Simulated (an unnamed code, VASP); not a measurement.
# Two plane-wave programs on V

```xyz
3
Lattice="4.5442 0.0000 0.0000 -2.2721 3.9354 0.0000 0.0000 0.0000 2.4457" Properties=species:S:1:pos:R:3 pbc="T T T"
V    -2.2721    3.9354    0.0000
V     0.0000    2.6236    1.2229
V     2.2721    1.3118    1.2229
```

Alike in both runs: task single point; functional RPBE; k mesh 9 × 9 × 15; occupations fermi-dirac, width 0.1 eV; no spin polarisation.

```csv
,VASP,unnamed code
version,VASP 6.6.1,unnamed code
potentials or method,"VASP PAW PBE potentials, release 64 (V_sv)","plane waves (420 eV) with PAW, scalar-relativistic"
plane-wave cutoff (eV),520,420
valence electrons in the cell,39,39
```

VASP gave:

* pressure (GPa): -5.8
* traceless stress, the component that is largest in VASP (GPa): 0.21

Question: Estimate the unnamed code's values.

Answer: Pressure (GPa): -6.1; traceless stress, the component that is largest in VASP (GPa): 0.10.

VASP's potentials were made for PBE, not for RPBE.
